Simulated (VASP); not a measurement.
# Re (Im-3m) in VASP: further runs

The runs below take Re through single point, with PBE.

Everything below comes from runs of VASP 6.6.1. Logs are shortened: lines on timing, memory, paths and dates and some standing lists are left out, and cuts for length are marked.

### Step 1. The cell of the first run

The structure is cubic, space group Im-3m (No. 229). Conventional cell: a = 3.135 Å, b = 3.135 Å, c = 3.135 Å, α = 90.00°, β = 90.00°, γ = 90.00°. Re (site symmetry m-3m) has 14 Re at 2.71 to 3.13 Å within 3.6 Å.

### Step 2. Single point, PBE (volume scaled by 1.02)

File INCAR:

```
SYSTEM = Re
PREC = Accurate ; ENCUT = 520
EDIFF = 1E-6 ; ISMEAR = -1
SIGMA = 0.05 ; LREAL = .False.
LASPH = .True. ; NELM = 80
ALGO = Normal ; ISIF = 2
LWAVE = .False. ; LCHARG = .False.
GGA = PE ; NBANDS = 10
```

File KPOINTS:

```
Automatic mesh
0
Gamma
  15 15 15
  0 0 0
```

File POSCAR:

```
Re
1.0
   -1.5673368506      1.5673368506      1.5673368506
    1.5673368506     -1.5673368506      1.5673368506
    1.5673368506      1.5673368506     -1.5673368506
Re
1
Direct
    0.0000000000      0.0000000000      0.0000000000
```

Potentials or basis: VASP PAW PBE potentials, release 64 (Re).

Run with:

```bash
cat potpaw_PBE.64/Re/POTCAR > POTCAR
mpirun -np 1 vasp_std > vasp.out
```

OUTCAR:

```text
SYSTEM = Re
   PREC = Accurate
   ENCUT = 520
   EDIFF = 1E-6
   ISMEAR = -1
   LREAL = .False.
   LASPH = .True.
   NELM = 80
   ISIF = 2
   GGA = PE

 ion  position               nearest neighbor table
   1  0.000  0.000  0.000-

  LATTYP: Found a body centered cubic cell.
 ALAT       =     3.1346737012

  Lattice vectors:

 A1 = (  -1.5673368506,   1.5673368506,   1.5673368506)
 A2 = (   1.5673368506,  -1.5673368506,   1.5673368506)
 A3 = (   1.5673368506,   1.5673368506,  -1.5673368506)

Analysis of symmetry for initial positions (statically):
=====================================================================
 Subroutine PRICEL returns:
 Original cell was already a primitive cell.

 Routine SETGRP: Setting up the symmetry group for a
 body centered cubic supercell.

 Subroutine GETGRP returns: Found 48 space group operations
 (whereof 48 operations were pure point group operations)
 out of a pool of 48 trial point group operations.

The static configuration has the point symmetry O_h .

Analysis of symmetry for dynamics (positions and initial velocities):
=====================================================================
 Subroutine PRICEL returns:
 Original cell was already a primitive cell.

 Routine SETGRP: Setting up the symmetry group for a
 body centered cubic supercell.

 Subroutine GETGRP returns: Found 48 space group operations
 (whereof 48 operations were pure point group operations)
 out of a pool of 48 trial point group operations.

The dynamic configuration has the point symmetry O_h .

 Subroutine INISYM returns: Found 48 space group operations
 (whereof 48 operations are pure point group operations),
 and found     1 'primitive' translations

----------------------------------------------------------------------------------------

                                     Primitive cell

  volume of cell :      15.4009

  direct lattice vectors                    reciprocal lattice vectors
    -1.567336851  1.567336851  1.567336851     0.000000000  0.319012470  0.319012470
     1.567336851 -1.567336851  1.567336851     0.319012470  0.000000000  0.319012470
     1.567336851  1.567336851 -1.567336851     0.319012470  0.319012470  0.000000000

  length of vectors
     2.714707058  2.714707058  2.714707058     0.451151762  0.451151762  0.451151762

  position of ions in fractional coordinates (direct lattice)
     0.000000000  0.000000000  0.000000000

  ion indices of the primitive-cell ions
   primitive index   ion index
                 1           1

----------------------------------------------------------------------------------------

 KPOINTS: Automatic mesh

Automatic generation of k-mesh.
 Grid dimensions read from file:
 generate k-points for:   15   15   15

 Generating k-lattice:

  Cartesian coordinates                     Fractional coordinates (reciprocal lattice)
     0.000000000  0.021267498  0.021267498     0.066666667  0.000000000  0.000000000
     0.021267498  0.000000000  0.021267498     0.000000000  0.066666667  0.000000000
     0.021267498  0.021267498  0.000000000     0.000000000  0.000000000  0.066666667

  Length of vectors
     0.030076784  0.030076784  0.030076784

  Shift w.r.t. Gamma in fractional coordinates (k-lattice)
     0.000000000  0.000000000  0.000000000

 Subroutine IBZKPT returns following result:
 ===========================================

 Found    120 irreducible k-points:

 Following reciprocal coordinates:
            Coordinates               Weight
  0.000000  0.000000  0.000000      1.000000
  0.066667  0.000000  0.000000     12.000000
  0.133333  0.000000  0.000000     12.000000
  0.200000  0.000000  0.000000     12.000000
  0.266667  0.000000  0.000000     12.000000
  0.333333  0.000000  0.000000     12.000000
[... 16 lines left out ...]
  0.333333  0.200000  0.000000     48.000000
  0.400000  0.200000 -0.000000     24.000000
 [... further k-points ...]
   k-points           NKPTS =    120   k-points in BZ     NKDIM =    120   number of bands    NBANDS=     10
   number of dos      NEDOS =    301   number of ions     NIONS =      1
   total plane-waves  NPLWV =   8000
   dimension x,y,z NGX =    20 NGY =   20 NGZ =   20
   dimension x,y,z NGXF=    40 NGYF=   40 NGZF=   40
   ions per type =               1
   NGX,Y,Z   is equivalent  to a cutoff of  12.25, 12.25, 12.25 a.u.
   NGXF,Y,Z  is equivalent  to a cutoff of  24.50, 24.50, 24.50 a.u.
 SYSTEM =  Re
   PREC   = accura    normal or accurate (medium, high low for compatibility)
   ISTART =      0    job   : 0-new  1-cont  2-samecut
   ICHARG =      2    charge: 1-file 2-atom 10-const
   ISPIN  =      1    spin polarized calculation?
   LNONCOLLINEAR =      F non collinear calculations
   LSORBIT =      F    spin-orbit coupling
   LASPH  =      T    aspherical Exc in radial PAW
   ENCUT  =  520.0 eV  38.22 Ry    6.18 a.u.   5.05  5.05  5.05*2*pi/ulx,y,z
   NELM   =     80;   NELMIN=  2; NELMDL= -5     # of ELM steps
   EDIFF  = 0.1E-05   stopping-criterion for ELM
   LREAL  =      F    real-space projection
   EDIFFG = 0.1E-04   stopping-criterion for IOM
   NSW    =      0    number of steps for IOM
   IBRION =     -1    ionic relax: 0-MD 1-quasi-New 2-CG
   NFREE  =      0    steps in history (QN), initial steepest desc. (CG)
   ISIF   =      2    stress and relaxation
   ISYM   =      2    0-nonsym 1-usesym 2-fastsym
   POTIM  = 0.5000    time-step for ionic-motion
   TEBEG  =    0.0;   TEEND  =   0.0 temperature during run
   PSTRESS=    0.0 pullay stress
   NELECT =       7.0000    total number of electrons
   NUPDOWN=      -1.0000    fix difference up-down
   EMIN   =  10.00;   EMAX   =-10.00  energy-range for DOS
   EFERMI =   0.00;   METHOD = LEGACY
   ISMEAR =    -1;   SIGMA  =   0.05  broadening in eV -4-tet -1-fermi 0-gaus
   EFERMI_NEDOS =   21; number of points for ismear=-14 and -15
   IALGO  =     38    algorithm
   IMIX   =      4    mixing-type and parameters
     AMIX     =   0.40;   BMIX     =  1.00
     AMIX_MAG =   1.60;   BMIX_MAG =  1.00
  volume/ion in A,a.u.               =      15.40       103.93
  Fermi-wavevector in a.u.,A,eV,Ry     =   1.258709  2.378614 21.556351  1.584347
  Thomas-Fermi vector in A             =   2.392305
   LORBIT       =      0    0 simple, 1 ext, 2 COOP (PROOUT), +10 PAW based schemes
   GGA     = PE    functional components
   LHFCALC =     F    Hartree Fock is set to
   AEXX    =    0.0000 exact exchange contribution
   IVDW    =     0    specifies the selected vdW correction
   LEPSILON=     F    determine dielectric tensor
   LRPA    =     F    only Hartree local field effects (RPA)
 non-spin polarized calculation
  energy-cutoff  :      520.00
  volume of cell :       15.40
 maximum number of plane-waves:       428
   NGX =  9   NGY =  9   NGZ =  9

 number of electron       7.0000001 magnetization

 Free energy of the ion-electron system (eV)
  ---------------------------------------------------
  ext. energy  EPLUGINS =         0.00000000
  ---------------------------------------------------
  free energy    TOTEN  =       -12.09532700 eV

  energy without entropy =      -12.08307996  energy(sigma->0) =      -12.08920348

 E-fermi :   8.2222     XC(G=0): -13.4802

 val. band max:        8.2200814285   @ k =   0.1333   0.0667   0.0000
 cond. band min:       8.2548975861   @ k =   0.2000   0.0667   0.0000
 fundamental gap:      0.0348161576
 Fermi energy:         8.2222377641

 k-point     1 :       0.0000    0.0000    0.0000
  band No.  band energies     occupation
      1      -2.2095      2.00000
      2       5.6556      2.00000
      3       5.6556      2.00000
      4       5.6556      2.00000
      5       8.9494      0.00000
      6       8.9494      0.00000
      7      23.6950      0.00000
      8      23.6950      0.00000
      9      23.6950      0.00000
     10      35.2101      0.00000

 k-point     2 :       0.0667    0.0000    0.0000
  band No.  band energies     occupation
      1      -2.0020      2.00000
      2       5.5413      2.00000
      3       5.6370      2.00000
      4       5.8536      2.00000
      5       8.7815      0.00003
      6       8.9553      0.00000
      7      23.8495      0.00000
      8      24.0428      0.00000
      9      24.1126      0.00000
     10      33.3533      0.00000

 k-point     3 :       0.1333    0.0000    0.0000
  band No.  band energies     occupation
      1      -1.4102      2.00000
      2       5.2329      2.00000
      3       5.5414      2.00000
      4       6.4379      2.00000
      5       8.4570      0.01811
      6       8.9824      0.00000
      7      24.1520      0.00000
      8      25.0193      0.00000
      9      25.0463      0.00000
     10      31.2250      0.00000

 k-point     4 :       0.2000    0.0000    0.0000
  band No.  band energies     occupation
      1      -0.5420      2.00000
      2       4.8125      2.00000
      3       5.3429      2.00000
      4       7.3756      2.00000
      5       8.3014      0.34063
      6       9.0509      0.00000
      7      24.0368      0.00000
      8      25.2006      0.00000
      9      26.6041      0.00000
     10      30.2719      0.00000
[... 222 lines left out ...]
 k-point    22 :       0.2667    0.2000   -0.0000
  band No.  band energies     occupation
      1       2.1505      2.00000
      2       3.9431      2.00000
      3       4.9530      2.00000
      4       8.4481      0.02161
      5       9.6924      0.00000
      6      12.6686      0.00000
      7      19.0921      0.00000
      8      22.4037      0.00000
      9      24.6049      0.00000
     10      29.1716      0.00000

 k-point    23 :       0.3333    0.2000    0.0000
  band No.  band energies     occupation
      1       2.2181      2.00000
      2       3.8481      2.00000
      3       5.5381      2.00000
      4       8.6979      0.00015
      5       9.8500      0.00000
      6      14.1863      0.00000
      7      17.2641      0.00000
      8      21.2480      0.00000
      9      24.1060      0.00000
     10      30.3654      0.00000

 k-point    24 :       0.4000    0.2000   -0.0000
  band No.  band energies     occupation
      1       2.1999      2.00000
      2       3.8217      2.00000
      3       5.8196      2.00000
      4       8.7444      0.00006
      5      10.0337      0.00000
      6      14.9763      0.00000
      7      16.3512      0.00000
      8      20.7368      0.00000
      9      23.9465      0.00000
     10      31.2067      0.00000

 [... further k-points ...]
[... 5 lines left out ...]
  --------------------------------------------------------------------------------------
  -------------------------------------------------------------------------------------
  Total       -0.6995028     -0.6995028     -0.6995028     -0.0000000      0.0000000     -0.0000000
  in kB      -72.7701113    -72.7701113    -72.7701113     -0.0000000      0.0000000     -0.0000000
  external PRESSURE =     -72.7701113 kB  Pullay stress =       0.0000000 kB

 VOLUME and BASIS-vectors are now :
 -----------------------------------------------------------------------------
  energy-cutoff  :      520.00
  volume of cell :       15.40
      direct lattice vectors                 reciprocal lattice vectors
    -1.567336851  1.567336851  1.567336851     0.000000000  0.319012470  0.319012470
     1.567336851 -1.567336851  1.567336851     0.319012470  0.000000000  0.319012470
     1.567336851  1.567336851 -1.567336851     0.319012470  0.319012470  0.000000000

 POSITION                                       TOTAL-FORCE (eV/Angst)
 -----------------------------------------------------------------------------------
      0.00000      0.00000      0.00000        -0.000000      0.000000      0.000000
 -----------------------------------------------------------------------------------
    total drift:                                0.000000     -0.000000     -0.000000

  FREE ENERGIE OF THE ION-ELECTRON SYSTEM (eV)
  ---------------------------------------------------
  free  energy   TOTEN  =       -12.0953269984 eV

  energy  without entropy=      -12.0830799620  energy(sigma->0) =      -12.08920348
```

Wall time 6.2 s (1 thread of Intel Xeon 6975P-C (Granite Rapids), shared host); peak memory 0.13 GiB.

What came out:

```
Free energy : -12.0953 eV
Pressure    : -7.3 GPa
```

Levels at points of the mesh, in eV from the Fermi level:
| k point | band 1 | band 2 | band 3 | band 4 | band 5 | band 6 | band 7 | band 8 |
| --- | --- | --- | --- | --- | --- | --- | --- | --- |
| (0.00, 0.00, 0.00) | -10.43 | -2.57 | -2.57 | -2.57 | 0.73 | 0.73 | 15.47 | 15.47 |

Caveat: spin-orbit coupling is left out, which moves the levels of the heavy elements.

(Continued in part 2 of 2.)
